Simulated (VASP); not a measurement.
# MgS (Imm2) in VASP: single point with PBEsol

Aim: the single point of MgS with PBEsol.

Program: VASP 6.6.1. These are calculated values, not measurements. Logs are shortened: lines on timing, memory, paths and dates and some standing lists are left out, and cuts for length are marked.

## Step 1: The cell of the first run

Symmetry: Imm2, No. 44, orthorhombic system. The conventional cell has a = 3.909 Å, b = 4.098 Å, c = 5.795 Å, α = 90.00°, β = 90.00°, γ = 90.00°. Within 3.2 Å of Mg (site symmetry mm2) lie 4 S at 2.46 to 2.48 Å. S (site symmetry mm2) has 4 Mg at 2.46 to 2.48 Å within 3.2 Å.

## Step 2: Single point, PBEsol

Contents of INCAR:

```
SYSTEM = MgS
PREC = Accurate
ENCUT = 600
EDIFF = 1E-6
ISMEAR = 0
SIGMA = 0.02
LREAL = .FALSE.
LASPH = .TRUE.
NELM = 120
ALGO = Normal
ISIF = 2
LWAVE = .FALSE.
LCHARG = .FALSE.
GGA = PS
NBANDS = 16
GGA_COMPAT = .FALSE.
```

Contents of KPOINTS:

```
regular mesh
0
G
  6 4 6
  0 0 0
```

Contents of POSCAR:

```
MgS
1.0
    4.0977480082      0.0000000000      0.0000000000
    0.0000000000      5.7950907816      0.0000000000
    0.0000000000      0.0000000000      3.9089460033
Mg S
2 2
Direct
    0.0000000000      0.0041087695      0.0000000000
    0.5000000000      0.5041087695      0.5000000000
    0.5000000000      0.2458912305      0.0000000000
    0.0000000000      0.7458912305      0.5000000000
```

Potentials or basis: VASP PAW PBE potentials, release 64 (Mg, S).

Started as:

```sh
> cat potpaw_PBE.64/Mg/POTCAR potpaw_PBE.64/S/POTCAR > POTCAR
> mpirun -np 1 vasp_std > vasp.out
```

OUTCAR:

```text
SYSTEM = MgS
   PREC = Accurate
   ENCUT = 600
   EDIFF = 1E-6
   ISMEAR = 0
   LREAL = .FALSE.
   LASPH = .TRUE.
   NELM = 120
   ISIF = 2
   GGA = PS

 ion  position               nearest neighbor table
   1  0.000  0.004  0.000-   4 2.46   4 2.46   3 2.48   3 2.48
   2  0.500  0.504  0.500-   3 2.46   3 2.46   4 2.48   4 2.48
   3  0.500  0.246  0.000-   2 2.46   2 2.46   1 2.48   1 2.48
   4  0.000  0.746  0.500-   1 2.46   1 2.46   2 2.48   2 2.48

  LATTYP: Found a simple orthorhombic cell.
 ALAT       =     3.9089460033
 B/A-ratio  =     1.0482999777
 C/A-ratio  =     1.4825200391

  Lattice vectors:

 A1 = (   0.0000000000,   0.0000000000,   3.9089460033)
 A2 = (   4.0977480082,   0.0000000000,   0.0000000000)
 A3 = (   0.0000000000,   5.7950907816,   0.0000000000)

Analysis of symmetry for initial positions (statically):
=====================================================================
 Subroutine PRICEL returns following result:

  LATTYP: Found a body centered orthorhombic cell.
 ALAT       =     3.9089460033
 B/A-ratio  =     1.0482999777
 C/A-ratio  =     1.4825200391

  Lattice vectors:

 A1 = (  -2.0488740041,  -2.8975453908,  -1.9544730017)
 A2 = (   2.0488740041,  -2.8975453908,   1.9544730017)
 A3 = (  -2.0488740041,   2.8975453908,   1.9544730017)

   2 primitive cells build up your supercell.

 Routine SETGRP: Setting up the symmetry group for a
 simple orthorhombic supercell.

 Subroutine GETGRP returns: Found  4 space group operations
 (whereof  4 operations were pure point group operations)
 out of a pool of  8 trial point group operations.

The static configuration has the point symmetry C_2v.

Analysis of symmetry for dynamics (positions and initial velocities):
=====================================================================
 Subroutine PRICEL returns following result:

  LATTYP: Found a body centered orthorhombic cell.
 ALAT       =     3.9089460033
 B/A-ratio  =     1.0482999777
 C/A-ratio  =     1.4825200391

  Lattice vectors:

 A1 = (  -2.0488740041,  -2.8975453908,  -1.9544730017)
 A2 = (   2.0488740041,  -2.8975453908,   1.9544730017)
 A3 = (  -2.0488740041,   2.8975453908,   1.9544730017)

   2 primitive cells build up your supercell.

 Routine SETGRP: Setting up the symmetry group for a
 simple orthorhombic supercell.

 Subroutine GETGRP returns: Found  4 space group operations
 (whereof  4 operations were pure point group operations)
 out of a pool of  8 trial point group operations.

The dynamic configuration has the point symmetry C_2v.

 Subroutine INISYM returns: Found  4 space group operations
 (whereof  4 operations are pure point group operations),
 and found     2 'primitive' translations

----------------------------------------------------------------------------------------

                                     Primitive cell

  volume of cell :      46.4125

  direct lattice vectors                    reciprocal lattice vectors
    -2.048874004 -2.897545391 -1.954473002    -0.244036480 -0.172559851  0.000000000
     2.048874004 -2.897545391  1.954473002     0.000000000 -0.172559851  0.255823437
    -2.048874004  2.897545391  1.954473002    -0.244036480  0.000000000  0.255823437

  length of vectors
     4.051372445  4.051372445  4.051372445     0.298882428  0.308581485  0.353552591

  position of ions in fractional coordinates (direct lattice)
     0.995891230  0.995891230  0.000000000
     0.254108770  0.754108770  0.500000000

  ion indices of the primitive-cell ions
   primitive index   ion index
                 1           1
                 2           3

----------------------------------------------------------------------------------------

 KPOINTS: regular mesh

Automatic generation of k-mesh.
 Grid dimensions read from file:
 generate k-points for:    6    4    6

 Generating k-lattice:

  Cartesian coordinates                     Fractional coordinates (reciprocal lattice)
     0.040672747  0.000000000  0.000000000     0.166666667  0.000000000  0.000000000
     0.000000000  0.043139963  0.000000000     0.000000000  0.250000000  0.000000000
     0.000000000  0.000000000  0.042637239     0.000000000  0.000000000  0.166666667

  Length of vectors
     0.040672747  0.043139963  0.042637239

  Shift w.r.t. Gamma in fractional coordinates (k-lattice)
     0.000000000  0.000000000  0.000000000

 Subroutine IBZKPT returns following result:
 ===========================================

 Found     48 irreducible k-points:

 Following reciprocal coordinates:
            Coordinates               Weight
  0.000000  0.000000  0.000000      1.000000
  0.166667  0.000000  0.000000      2.000000
  0.333333  0.000000  0.000000      2.000000
  0.500000  0.000000  0.000000      1.000000
  0.000000  0.250000  0.000000      2.000000
  0.166667  0.250000  0.000000      4.000000
[... 16 lines left out ...]
  0.333333  0.500000  0.166667      4.000000
  0.500000  0.500000  0.166667      2.000000
 [... further k-points ...]
   k-points           NKPTS =     48   k-points in BZ     NKDIM =     48   number of bands    NBANDS=     16
   number of dos      NEDOS =    301   number of ions     NIONS =      4
   total plane-waves  NPLWV =  55296
   dimension x,y,z NGX =    36 NGY =   48 NGZ =   32
   dimension x,y,z NGXF=    72 NGYF=   96 NGZF=   64
   ions per type =               2   2
   NGX,Y,Z   is equivalent  to a cutoff of  14.61, 13.77, 13.61 a.u.
   NGXF,Y,Z  is equivalent  to a cutoff of  29.21, 27.54, 27.22 a.u.
 SYSTEM =  MgS
   PREC   = accura    normal or accurate (medium, high low for compatibility)
   ISTART =      0    job   : 0-new  1-cont  2-samecut
   ICHARG =      2    charge: 1-file 2-atom 10-const
   ISPIN  =      1    spin polarized calculation?
   LNONCOLLINEAR =      F non collinear calculations
   LSORBIT =      F    spin-orbit coupling
   LASPH  =      T    aspherical Exc in radial PAW
   ENCUT  =  600.0 eV  44.10 Ry    6.64 a.u.   8.18 11.57  7.81*2*pi/ulx,y,z
   NELM   =    120;   NELMIN=  2; NELMDL= -5     # of ELM steps
   EDIFF  = 0.1E-05   stopping-criterion for ELM
   LREAL  =      F    real-space projection
   EDIFFG = 0.1E-04   stopping-criterion for IOM
   NSW    =      0    number of steps for IOM
   IBRION =     -1    ionic relax: 0-MD 1-quasi-New 2-CG
   NFREE  =      0    steps in history (QN), initial steepest desc. (CG)
   ISIF   =      2    stress and relaxation
   ISYM   =      2    0-nonsym 1-usesym 2-fastsym
   POTIM  = 0.5000    time-step for ionic-motion
   TEBEG  =    0.0;   TEEND  =   0.0 temperature during run
   PSTRESS=    0.0 pullay stress
   NELECT =      16.0000    total number of electrons
   NUPDOWN=      -1.0000    fix difference up-down
   EMIN   =  10.00;   EMAX   =-10.00  energy-range for DOS
   EFERMI =   0.00;   METHOD = LEGACY
   ISMEAR =     0;   SIGMA  =   0.02  broadening in eV -4-tet -1-fermi 0-gaus
   EFERMI_NEDOS =   21; number of points for ismear=-14 and -15
   IALGO  =     38    algorithm
   IMIX   =      4    mixing-type and parameters
     AMIX     =   0.40;   BMIX     =  1.00
     AMIX_MAG =   1.60;   BMIX_MAG =  1.00
  volume/ion in A,a.u.               =      23.21       156.60
  Fermi-wavevector in a.u.,A,eV,Ry     =   0.911087  1.721704 11.293913  0.830079
  Thomas-Fermi vector in A             =   2.035325
   LORBIT       =      0    0 simple, 1 ext, 2 COOP (PROOUT), +10 PAW based schemes
   GGA     = PS    functional components
   LHFCALC =     F    Hartree Fock is set to
   AEXX    =    0.0000 exact exchange contribution
   IVDW    =     0    specifies the selected vdW correction
   LEPSILON=     F    determine dielectric tensor
   LRPA    =     F    only Hartree local field effects (RPA)
 non-spin polarized calculation
 Gauss-broadening in eV      SIGMA  =   0.02
  energy-cutoff  :      600.00
  volume of cell :       92.83
 maximum number of plane-waves:      3116
 NGX is ok and might be reduce to    36

 number of electron      16.0000001 magnetization

 Free energy of the ion-electron system (eV)
  ---------------------------------------------------
  ext. energy  EPLUGINS =         0.00000000
  ---------------------------------------------------
  free energy    TOTEN  =       -17.80072570 eV

  energy without entropy =      -17.80072570  energy(sigma->0) =      -17.80072570

 E-fermi :   1.1315     XC(G=0):  -8.4916

 val. band max:        1.0361113864   @ k =   0.0000   0.0000   0.0000
 cond. band min:       4.0267064420   @ k =   0.0000   0.0000   0.0000
 fundamental gap:      2.9905950555
 Fermi energy:         1.1314750934

 k-point     1 :       0.0000    0.0000    0.0000
  band No.  band energies     occupation
      1     -10.3271      2.00000
      2      -9.4808      2.00000
      3      -1.9947      2.00000
      4      -0.2744      2.00000
      5       0.1277      2.00000
      6       0.7586      2.00000
[... 8 lines left out ...]
     15      11.3954      0.00000
     16      11.4937      0.00000

 k-point     2 :       0.1667    0.0000    0.0000
  band No.  band energies     occupation
      1     -10.2326      2.00000
      2      -9.4849      2.00000
      3      -1.8426      2.00000
      4      -0.7275      2.00000
      5       0.0491      2.00000
      6       0.2177      2.00000
[... 8 lines left out ...]
     15      10.7231      0.00000
     16      11.0081      0.00000

 k-point     3 :       0.3333    0.0000    0.0000
  band No.  band energies     occupation
      1      -9.9908      2.00000
      2      -9.5404      2.00000
      3      -1.5895      2.00000
      4      -1.1617      2.00000
      5      -0.9923      2.00000
      6       0.1052      2.00000
[... 8 lines left out ...]
     15       9.5495      0.00000
     16      10.3687      0.00000
[... 362 lines left out ...]
 k-point    23 :       0.3333    0.5000    0.1667
  band No.  band energies     occupation
      1      -9.6973      2.00000
      2      -9.6973      2.00000
      3      -1.8360      2.00000
      4      -1.8360      2.00000
      5      -0.0818      2.00000
      6      -0.0818      2.00000
[... 8 lines left out ...]
     15       9.1025      0.00000
     16       9.1025      0.00000

 k-point    24 :       0.5000    0.5000    0.1667
  band No.  band energies     occupation
      1      -9.6379      2.00000
      2      -9.6379      2.00000
      3      -2.1091      2.00000
      4      -2.1091      2.00000
      5       0.1342      2.00000
      6       0.1342      2.00000
[... 8 lines left out ...]
     15       9.6047      0.00000
     16       9.6047      0.00000

 [... further k-points ...]

------------------------ aborting loop because EDIFF is reached ----------------------------------------

  FORCE on cell =-STRESS in cart. coord.  units (eV):
  Direction    XX          YY          ZZ          XY          YZ          ZX
  --------------------------------------------------------------------------------------
  -------------------------------------------------------------------------------------
  Total       -1.6587259     -1.2058274     -0.0373128      0.0000000      0.0000000      0.0000000
  in kB      -28.6299143    -20.8128033     -0.6440264      0.0000000      0.0000000      0.0000000
  external PRESSURE =     -16.6955813 kB  Pullay stress =       0.0000000 kB

 VOLUME and BASIS-vectors are now :
 -----------------------------------------------------------------------------
  energy-cutoff  :      600.00
  volume of cell :       92.83
      direct lattice vectors                 reciprocal lattice vectors
     4.097748008  0.000000000  0.000000000     0.244036480  0.000000000  0.000000000
     0.000000000  5.795090782  0.000000000     0.000000000  0.172559851  0.000000000
     0.000000000  0.000000000  3.908946003     0.000000000  0.000000000  0.255823437

 POSITION                                       TOTAL-FORCE (eV/Angst)
 -----------------------------------------------------------------------------------
      0.00000      0.02381      0.00000         0.000000     -0.000734     -0.000000
      2.04887      2.92136      1.95447        -0.000000     -0.000734     -0.000000
      2.04887      1.42496      0.00000        -0.000000      0.000734      0.000000
      0.00000      4.32251      1.95447         0.000000      0.000734      0.000000
 -----------------------------------------------------------------------------------
    total drift:                               -0.000000     -0.000756      0.000000

  FREE ENERGIE OF THE ION-ELECTRON SYSTEM (eV)
  ---------------------------------------------------
  free  energy   TOTEN  =       -17.8007257032 eV

  energy  without entropy=      -17.8007257032  energy(sigma->0) =      -17.80072570
```

Wall time 90 s (1 thread of AMD EPYC (Zen 3), shared host); peak memory 0.24 GiB.

Results:

```
Free energy            : -17.8007 eV
Pressure               : -1.7 GPa
Band gap on the k mesh : 2.99 eV
```

Caveat: the PAW data sets were made with another functional, which shifts forces and pressure a little.
